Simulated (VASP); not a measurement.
Mg2HO2: single point with PBE+D3(BJ)

The system is Mg2HO2, a slab with vacuum.

```
CELL_PARAMETERS angstrom
6.58903 0.00000 0.00000
-3.29452 5.70627 0.00000
0.00000 0.00000 18.00000
ATOMIC_POSITIONS crystal
Mg 0.16667 0.33333 0.22222
Mg 0.16667 0.83333 0.22222
Mg 0.66667 0.33333 0.22222
Mg 0.66667 0.83333 0.22222
O 0.33333 0.16667 0.22222
O 0.33333 0.66667 0.22222
O 0.83333 0.16667 0.22222
O 0.83333 0.66667 0.22222
H 0.91960 0.91960 0.30056
H 0.58040 0.58040 0.30056
```

| Quantity | Value |
| --- | --- |
| Program | VASP 6.6.1 |
| Task | single point |
| Functional | PBE |
| Dispersion | D3(BJ) |
| Potentials or basis | VASP PAW PBE potentials, release 64 (Mg, O, H) |
| Cutoff | 520 eV |
| k mesh | 6 × 6 × 1 |
| Occupations | gaussian, width 0.05 eV |
| Spin | no spin polarisation |
| Dipole correction | yes |
| Further INCAR settings | ALGO = Normal; EDIFF = 1e-06; NBANDS = 28; NELMDL = -8 |

```json
{"Largest force": "1.015 eV/Å", "Band gap on the k mesh": "0.28 eV (least direct gap 0.39 eV)", "Dispersion energy per atom": "-0.076 eV"}
```

Forces in eV/Å, atoms in the order of the input:
```
Mg   0.113 -0.065  0.345
Mg   0.214  0.166  0.235
Mg  -0.037 -0.268  0.235
Mg  -0.316  0.182  0.212
O    0.082 -0.047 -0.292
O   -0.111 -0.039 -0.323
O   -0.022  0.115 -0.323
O    0.340 -0.196 -0.936
H   -0.432 -0.445  0.424
H    0.169  0.597  0.424
```

Levels at points of the mesh, in eV from the valence-band top:
| k point | band 15 | band 16 | band 17 | band 18 | band 19 | band 20 |
| --- | --- | --- | --- | --- | --- | --- |
| (0.00, 0.00, 0.00) | -1.79 | -1.66 | -0.51 | 0.28 | 2.78 | 4.23 |
| (0.50, 0.00, 0.00) | -1.85 | -1.70 | -0.06 | 0.36 | 3.73 | 3.84 |
| (0.50, 0.50, 0.00) | -1.80 | -1.78 | -0.03 | 0.43 | 3.44 | 3.90 |

Run time: 16 min on 1 thread of Oxide Virtual Turin-like Processor, with other jobs on the host, peak memory 0.77 GiB.
